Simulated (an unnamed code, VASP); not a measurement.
# Two plane-wave programs on Cu

```
CELL_PARAMETERS angstrom
0.00000 1.78671 1.78671
1.78671 0.00000 1.78671
1.78671 1.78671 0.00000
ATOMIC_POSITIONS crystal
Cu 0.00000 0.00000 0.00000
```

Alike in both runs: functional PBE; dispersion D4; k mesh 14 × 14 × 14; no spin polarisation.

The unnamed code relaxed the structure, and its values are those at the end. VASP's run is a single point on that final structure, the one shown.

```csv
,VASP,unnamed code
version,VASP 6.6.1,unnamed code
potentials or method,"VASP PAW PBE potentials, release 64 (Cu), cutoff 600 eV","plane waves, PAW"
occupations,"methfessel-paxton of order 1, width 0.1 eV","cold, width 0.1 eV"
valence electrons in the cell,11,19
```

The unnamed code gave:

```
pressure (GPa) : 0.0
```

Q: What did VASP give for the same quantities?

A: Pressure (GPa): 0.6.

VASP's potentials hold 11 valence electrons a cell and the unnamed code's 19, so a difference there can come from the potentials and not from the codes.
